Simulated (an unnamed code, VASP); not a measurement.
**In3Sb2As: VASP beside the unnamed code**

```
In Sb As
1.0
     4.39305    0.00000    0.00000
    -2.19652    3.80449    0.00000
     0.00000    0.00000   10.60948
In Sb As
3 2 1
Direct
  0.66667 0.33333 0.41497
  0.66667 0.33333 0.09441
  0.00000 0.00000 0.92678
  0.33333 0.66667 0.71705
  0.33333 0.66667 0.24787
  0.00000 0.00000 0.59893
```

Change from the starting cell: species swapped into the Nd2Ga3Cu type (P3m1, No. 156).

Alike in both runs: functional PBE; k mesh 4 × 4 × 2; occupations gaussian, width 0.2 eV; no spin polarisation.

The unnamed code relaxed the structure, and its values are those at the end. VASP's run is a single point on that final structure, the one shown.

|  | VASP | unnamed code |
| --- | --- | --- |
| version | VASP 6.6.1 | unnamed code |
| potentials or method | VASP PAW PBE potentials, release 64 (In_d, Sb, As) | scalar-relativistic, plane waves, PAW |
| plane-wave cutoff (eV) | 520 | 420 |
| valence electrons in the cell | 54 | 84 |

|  | VASP | unnamed code | unnamed code less VASP |
| --- | --- | --- | --- |
| gap on the k mesh at the Fermi level (eV) | none | none | - |
| pressure (GPa) | 0.0 | 0.0 | +0.01 |
| rms of the force components (eV/Å) | 0.009 | 0.009 | -0.0002 |

A gap of «none» marks a metal or a gap that the smearing closes. The functional is the same, so the differences come from potentials, cutoffs and numerics. VASP's potentials hold 54 valence electrons a cell and the unnamed code's 84, so a difference there can come from the potentials and not from the codes.

The k mesh is coarse, so the values compare programs but aren't converged. Neither program's run includes spin-orbit coupling.

Time and hardware:

- unnamed code: 120 s of wall time on 1 thread of an Arm Neoverse V1, started by `dft run input.yaml --threads 1 --pin off --max-ram 2560MiB --backend cpu --events-out ev --progress --plain --runs-dir out`.

Each run was timed once on a shared host, so it is rough. The unnamed code's time covers its whole relaxation, of 16 steps. The unnamed code was a development build.
